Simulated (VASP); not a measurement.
# Sr (P6_3/mmc) in VASP: notebook

Runs on Sr. Level: r2SCAN. Tasks: single point.

Everything below comes from runs of VASP 6.6.1. Logs are shortened: lines on timing, memory, paths and dates and some standing lists are left out, and cuts for length are marked.

### 1 The cell of the first run

Symmetry: P6_3/mmc, No. 194, hexagonal system. Conventional cell: a = 3.315 Å, b = 3.315 Å, c = 5.409 Å, α = 90.00°, β = 90.00°, γ = 120.00°. Sr (site symmetry -6m2) has 12 Sr at 3.31 Å within 4.4 Å.

This isn't the form of Sr at room conditions, which is fcc.

### 2 Single point, r2SCAN

POSCAR reads:

```
Sr
1.0
    3.3145550043      0.0000000000      0.0000000000
   -1.6572775021      2.8704888359      0.0000000000
    0.0000000000      0.0000000000      5.4094521734
Sr
2
Direct
    0.3333333333      0.6666666667      0.2500000000
    0.6666666667      0.3333333333      0.7500000000
```

INCAR.step1 reads:

```
SYSTEM = Sr
ALGO = Normal ; EDIFF = 1E-4
ENCUT = 520 ; GGA = PE
ISMEAR = 0 ; LASPH = .TRUE.
LCHARG = .FALSE. ; LREAL = .FALSE.
LWAVE = .TRUE. ; NBANDS = 17
NELM = 100 ; PREC = Accurate
SIGMA = 0.1
```

INCAR.step2 reads:

```
SYSTEM = Sr
ALGO = Normal ; EDIFF = 1E-6
ENCUT = 520 ; ISIF = 2
ISMEAR = 0 ; ISTART = 1
LASPH = .TRUE. ; LCHARG = .TRUE.
LELF = .TRUE. ; LMIXTAU = .TRUE.
LREAL = .FALSE. ; LVHAR = .TRUE.
LWAVE = .FALSE. ; METAGGA = R2SCAN
NBANDS = 17 ; NELM = 100
PREC = Accurate ; SIGMA = 0.1
```

KPOINTS reads:

```
k-points
0
G
  6 6 4
  0 0 0
```

Potentials or basis: VASP PAW PBE potentials, release 64 (Sr_sv).

Launch:

```console
cat potpaw_PBE.64/Sr_sv/POTCAR > POTCAR
cp INCAR.step1 INCAR
mpirun -np 1 vasp_std > vasp.out
cp INCAR.step2 INCAR
mpirun -np 1 vasp_std > vasp.out
```

OUTCAR:

```text
SYSTEM = Sr
   EDIFF = 1E-6
   ENCUT = 520
   ISIF = 2
   ISMEAR = 0
   ISTART = 1
   LASPH = .TRUE.
   LREAL = .FALSE.
   METAGGA = R2SCAN
   NELM = 100
   PREC = Accurate

 ion  position               nearest neighbor table
   1  0.333  0.667  0.250-   2 3.31   2 3.31   2 3.31   2 3.31   2 3.31   2 3.31   2 4.69   2 4.69
                             2 4.69   2 4.69   2 4.69   2 4.69
   2  0.667  0.333  0.750-   1 3.31   1 3.31   1 3.31   1 3.31   1 3.31   1 3.31   1 4.69   1 4.69
                             1 4.69   1 4.69   1 4.69   1 4.69

  LATTYP: Found a hexagonal cell.
 ALAT       =     3.3145550043
 C/A-ratio  =     1.6320296892

  Lattice vectors:

 A1 = (   3.3145550043,   0.0000000000,   0.0000000000)
 A2 = (  -1.6572775021,   2.8704888359,   0.0000000000)
 A3 = (   0.0000000000,   0.0000000000,   5.4094521734)

Analysis of symmetry for initial positions (statically):
=====================================================================
 Subroutine PRICEL returns:
 Original cell was already a primitive cell.

 Routine SETGRP: Setting up the symmetry group for a
 hexagonal supercell.

 Subroutine GETGRP returns: Found 24 space group operations
 (whereof 12 operations were pure point group operations)
 out of a pool of 24 trial point group operations.

The static configuration has the point symmetry D_3d.
 The point group associated with its full space group is D_6h.

Analysis of symmetry for dynamics (positions and initial velocities):
=====================================================================
 Subroutine PRICEL returns:
 Original cell was already a primitive cell.

 Routine SETGRP: Setting up the symmetry group for a
 hexagonal supercell.

 Subroutine GETGRP returns: Found 24 space group operations
 (whereof 12 operations were pure point group operations)
 out of a pool of 24 trial point group operations.

The dynamic configuration has the point symmetry D_3d.
 The point group associated with its full space group is D_6h.

 Subroutine INISYM returns: Found 24 space group operations
 (whereof 12 operations are pure point group operations),
 and found     1 'primitive' translations

----------------------------------------------------------------------------------------

                                     Primitive cell

  volume of cell :      51.4677

  direct lattice vectors                    reciprocal lattice vectors
     3.314555004  0.000000000  0.000000000     0.301699624  0.174186359  0.000000000
    -1.657277502  2.870488836  0.000000000     0.000000000  0.348372719  0.000000000
     0.000000000  0.000000000  5.409452173     0.000000000  0.000000000  0.184861603

  length of vectors
     3.314555004  3.314555004  5.409452173     0.348372719  0.348372719  0.184861603

  position of ions in fractional coordinates (direct lattice)
     0.333333333  0.666666667  0.250000000
     0.666666667  0.333333333  0.750000000

  ion indices of the primitive-cell ions
   primitive index   ion index
                 1           1
                 2           2

----------------------------------------------------------------------------------------

 KPOINTS: k-points

Automatic generation of k-mesh.
 Grid dimensions read from file:
 generate k-points for:    6    6    4

 Generating k-lattice:

  Cartesian coordinates                     Fractional coordinates (reciprocal lattice)
     0.050283271  0.029031060  0.000000000     0.166666667  0.000000000  0.000000000
     0.000000000  0.058062120  0.000000000     0.000000000  0.166666667  0.000000000
     0.000000000  0.000000000  0.046215401     0.000000000  0.000000000  0.250000000

  Length of vectors
     0.058062120  0.058062120  0.046215401

  Shift w.r.t. Gamma in fractional coordinates (k-lattice)
     0.000000000  0.000000000  0.000000000

 Subroutine IBZKPT returns following result:
 ===========================================

 Found     21 irreducible k-points:

 Following reciprocal coordinates:
            Coordinates               Weight
  0.000000  0.000000  0.000000      1.000000
  0.166667  0.000000  0.000000      6.000000
  0.333333  0.000000  0.000000      6.000000
  0.500000  0.000000  0.000000      3.000000
  0.166667  0.166667  0.000000      6.000000
  0.333333  0.166667  0.000000     12.000000
[... 13 lines left out ...]
  0.333333  0.166667  0.500000     12.000000
  0.333333  0.333333  0.500000      2.000000
   k-points           NKPTS =     21   k-points in BZ     NKDIM =     21   number of bands    NBANDS=     17
   number of dos      NEDOS =    301   number of ions     NIONS =      2
   total plane-waves  NPLWV =  31360
   dimension x,y,z NGX =    28 NGY =   28 NGZ =   40
   dimension x,y,z NGXF=    56 NGYF=   56 NGZF=   80
   ions per type =               2
   NGX,Y,Z   is equivalent  to a cutoff of  14.04, 14.04, 12.29 a.u.
   NGXF,Y,Z  is equivalent  to a cutoff of  28.09, 28.09, 24.59 a.u.
 SYSTEM =  Sr
   PREC   = accura    normal or accurate (medium, high low for compatibility)
   ISTART =      1    job   : 0-new  1-cont  2-samecut
   ICHARG =      0    charge: 1-file 2-atom 10-const
   ISPIN  =      1    spin polarized calculation?
   LNONCOLLINEAR =      F non collinear calculations
   LSORBIT =      F    spin-orbit coupling
   LASPH  =      T    aspherical Exc in radial PAW
   ENCUT  =  520.0 eV  38.22 Ry    6.18 a.u.   6.16  6.16 10.06*2*pi/ulx,y,z
   NELM   =    100;   NELMIN=  2; NELMDL=  0     # of ELM steps
   EDIFF  = 0.1E-05   stopping-criterion for ELM
   LREAL  =      F    real-space projection
   EDIFFG = 0.1E-04   stopping-criterion for IOM
   NSW    =      0    number of steps for IOM
   IBRION =     -1    ionic relax: 0-MD 1-quasi-New 2-CG
   NFREE  =      0    steps in history (QN), initial steepest desc. (CG)
   ISIF   =      2    stress and relaxation
   ISYM   =      2    0-nonsym 1-usesym 2-fastsym
   POTIM  = 0.5000    time-step for ionic-motion
   TEBEG  =    0.0;   TEEND  =   0.0 temperature during run
   PSTRESS=    0.0 pullay stress
   NELECT =      20.0000    total number of electrons
   NUPDOWN=      -1.0000    fix difference up-down
   EMIN   =  10.00;   EMAX   =-10.00  energy-range for DOS
   EFERMI =   0.00;   METHOD = LEGACY
   ISMEAR =     0;   SIGMA  =   0.10  broadening in eV -4-tet -1-fermi 0-gaus
   EFERMI_NEDOS =   21; number of points for ismear=-14 and -15
   IALGO  =     38    algorithm
   IMIX   =      4    mixing-type and parameters
     AMIX     =   0.40;   BMIX     =  1.00
     AMIX_MAG =   1.60;   BMIX_MAG =  1.00
  volume/ion in A,a.u.               =      25.73       173.66
  Fermi-wavevector in a.u.,A,eV,Ry     =   1.194648  2.257558 19.418022  1.427184
  Thomas-Fermi vector in A             =   2.330633
   LORBIT       =      0    0 simple, 1 ext, 2 COOP (PROOUT), +10 PAW based schemes
   METAGGA = R2SCAN    functional components
   LHFCALC =     F    Hartree Fock is set to
   AEXX    =    0.0000 exact exchange contribution
   IVDW    =     0    specifies the selected vdW correction
   LEPSILON=     F    determine dielectric tensor
   LRPA    =     F    only Hartree local field effects (RPA)
 non-spin polarized calculation
 Gauss-broadening in eV      SIGMA  =   0.10
  energy-cutoff  :      520.00
  volume of cell :       51.47
 maximum number of plane-waves:      1404
 NGX is ok and might be reduce to    28
   NGX = 13   NGY = 13   NGZ = 21

 number of electron      20.0000000 magnetization

 Free energy of the ion-electron system (eV)
  ---------------------------------------------------
  ext. energy  EPLUGINS =         0.00000000
  ---------------------------------------------------
  free energy    TOTEN  =       -27.01866373 eV

  energy without entropy =      -27.01166300  energy(sigma->0) =      -27.01516336

 E-fermi :   5.0748     XC(G=0): -10.7124

 val. band max:        5.0214528027   @ k =   0.1667   0.1667   0.2500
 cond. band min:       5.3315098365   @ k =   0.3333   0.3333   0.5000
 fundamental gap:      0.3100570338
 Fermi energy:         5.0747735729

 k-point     1 :       0.0000    0.0000    0.0000
  band No.  band energies     occupation
      1     -32.0836      2.00000
      2     -31.7341      2.00000
      3     -14.5661      2.00000
      4     -12.7535      2.00000
      5     -12.7535      2.00000
      6     -12.5344      2.00000
[... 9 lines left out ...]
     16       9.3371      0.00000
     17      10.3387      0.00000

 k-point     2 :       0.1667    0.0000    0.0000
  band No.  band energies     occupation
      1     -32.0077      2.00000
      2     -31.6977      2.00000
      3     -14.3949      2.00000
      4     -13.1832      2.00000
      5     -12.9422      2.00000
      6     -12.8792      2.00000
[... 9 lines left out ...]
     16       9.4557      0.00000
     17       9.4704      0.00000

 k-point     3 :       0.3333    0.0000    0.0000
  band No.  band energies     occupation
      1     -31.8395      2.00000
      2     -31.6360      2.00000
      3     -13.9957      2.00000
      4     -13.9693      2.00000
      5     -13.6759      2.00000
      6     -13.1018      2.00000
[... 9 lines left out ...]
     16      11.5287      0.00000
     17      11.6968      0.00000

 k-point     4 :       0.5000    0.0000    0.0000
  band No.  band energies     occupation
      1     -31.7352      2.00000
      2     -31.6226      2.00000
      3     -14.3752      2.00000
      4     -14.0062      2.00000
      5     -13.6421      2.00000
      6     -13.2042      2.00000
[... 9 lines left out ...]
     16      14.1189      0.00000
     17      14.4527      0.00000

 k-point     5 :       0.1667    0.1667    0.0000
  band No.  band energies     occupation
      1     -31.8848      2.00000
      2     -31.6489      2.00000
      3     -14.0932      2.00000
      4     -13.6148      2.00000
      5     -13.6042      2.00000
      6     -13.0328      2.00000
[... 9 lines left out ...]
     16      10.1526      0.00000
     17      11.1055      0.00000

 k-point     6 :       0.3333    0.1667    0.0000
  band No.  band energies     occupation
      1     -31.7373      2.00000
      2     -31.6208      2.00000
      3     -14.1738      2.00000
      4     -13.8714      2.00000
      5     -13.6571      2.00000
      6     -13.3834      2.00000
[... 9 lines left out ...]
     16      11.9314      0.00000
     17      13.1093      0.00000

 k-point     7 :       0.3333    0.3333    0.0000
  band No.  band energies     occupation
      1     -31.6495      2.00000
      2     -31.6495      2.00000
      3     -14.0499      2.00000
      4     -13.7505      2.00000
      5     -13.7505      2.00000
      6     -13.3895      2.00000
[... 9 lines left out ...]
     16      12.6950      0.00000
     17      12.6950      0.00000

 k-point     8 :       0.0000    0.0000    0.2500
  band No.  band energies     occupation
      1     -32.0343      2.00000
      2     -31.7873      2.00000
      3     -14.3021      2.00000
      4     -12.8746      2.00000
      5     -12.7192      2.00000
      6     -12.7192      2.00000
[... 9 lines left out ...]
     16       8.8994      0.00000
     17      11.1317      0.00000
[... 143 lines left out ...]
      1     -31.8557      2.00000
      2     -31.8557      2.00000
      3     -13.6949      2.00000
      4     -13.6949      2.00000
      5     -12.9041      2.00000
      6     -12.9041      2.00000
[... 9 lines left out ...]
     16       9.0041      0.00000
     17      12.3451      0.00000

 k-point    17 :       0.3333    0.0000    0.5000
  band No.  band energies     occupation
      1     -31.7387      2.00000
      2     -31.7387      2.00000
      3     -14.1458      2.00000
      4     -14.1458      2.00000
      5     -13.0545      2.00000
      6     -13.0545      2.00000
[... 9 lines left out ...]
     16      10.0014      0.00000
     17      12.7066      0.00000

 k-point    18 :       0.5000    0.0000    0.5000
  band No.  band energies     occupation
      1     -31.6788      2.00000
      2     -31.6788      2.00000
      3     -14.4442      2.00000
      4     -14.4442      2.00000
      5     -13.0269      2.00000
      6     -13.0269      2.00000
[... 9 lines left out ...]
     16      10.0865      0.00000
     17      13.7221      0.00000

 k-point    19 :       0.1667    0.1667    0.5000
  band No.  band energies     occupation
      1     -31.7684      2.00000
      2     -31.7684      2.00000
      3     -13.9509      2.00000
      4     -13.9509      2.00000
      5     -13.1018      2.00000
      6     -13.1018      2.00000
[... 9 lines left out ...]
     16       9.5853      0.00000
     17      12.2823      0.00000

 k-point    20 :       0.3333    0.1667    0.5000
  band No.  band energies     occupation
      1     -31.6790      2.00000
      2     -31.6790      2.00000
      3     -14.2738      2.00000
      4     -14.2738      2.00000
      5     -13.3328      2.00000
      6     -13.3328      2.00000
[... 9 lines left out ...]
     16       9.8048      0.00000
     17      13.2538      0.00000

 k-point    21 :       0.3333    0.3333    0.5000
  band No.  band energies     occupation
      1     -31.6489      2.00000
      2     -31.6489      2.00000
      3     -14.1281      2.00000
      4     -14.1281      2.00000
      5     -13.7341      2.00000
      6     -13.7341      2.00000
[... 9 lines left out ...]
     16       9.6754      0.00000
     17      12.9649      0.00000

------------------------ aborting loop because EDIFF is reached ----------------------------------------

  FORCE on cell =-STRESS in cart. coord.  units (eV):
  Direction    XX          YY          ZZ          XY          YZ          ZX
  --------------------------------------------------------------------------------------
  -------------------------------------------------------------------------------------
  Total        8.5242275      8.5242275      8.2283535      0.0000000     -0.0000000      0.0000000
  in kB      265.3574194    265.3574193    256.1469252      0.0000000     -0.0000000      0.0000000
  external PRESSURE =     262.2872546 kB  Pullay stress =       0.0000000 kB

 VOLUME and BASIS-vectors are now :
 -----------------------------------------------------------------------------
  energy-cutoff  :      520.00
  volume of cell :       51.47
      direct lattice vectors                 reciprocal lattice vectors
     3.314555004  0.000000000  0.000000000     0.301699624  0.174186359  0.000000000
    -1.657277502  2.870488836  0.000000000     0.000000000  0.348372719  0.000000000
     0.000000000  0.000000000  5.409452173     0.000000000  0.000000000  0.184861603

 POSITION                                       TOTAL-FORCE (eV/Angst)
 -----------------------------------------------------------------------------------
     -0.00000      1.91366      1.35236        -0.000000      0.000000     -0.000000
      1.65728      0.95683      4.05709         0.000000     -0.000000      0.000000
 -----------------------------------------------------------------------------------
    total drift:                               -0.000000      0.000000     -0.000000

  FREE ENERGIE OF THE ION-ELECTRON SYSTEM (eV)
  ---------------------------------------------------
  free  energy   TOTEN  =       -27.0186637291 eV

  energy  without entropy=      -27.0116629952  energy(sigma->0) =      -27.01516336
```

Wall time 67 s (1 thread of Intel Xeon Platinum 8259CL at 2.50GHz (Skylake/Cascade Lake), shared host); peak memory 0.18 GiB.

Results:

```yaml
Free_energy: -27.0187 eV
Pressure: 26.2 GPa
Band_gap_on_the_k_mesh: zero (bands 10 and 11 overlap by 1.40 eV)
```

Caveat: the k points lie up to 0.36 Å⁻¹ apart, too coarse for converged energies and pressures of a metal; the PAW data sets were made with another functional, which shifts forces and pressure a little.

(Continued in part 2 of 2.)
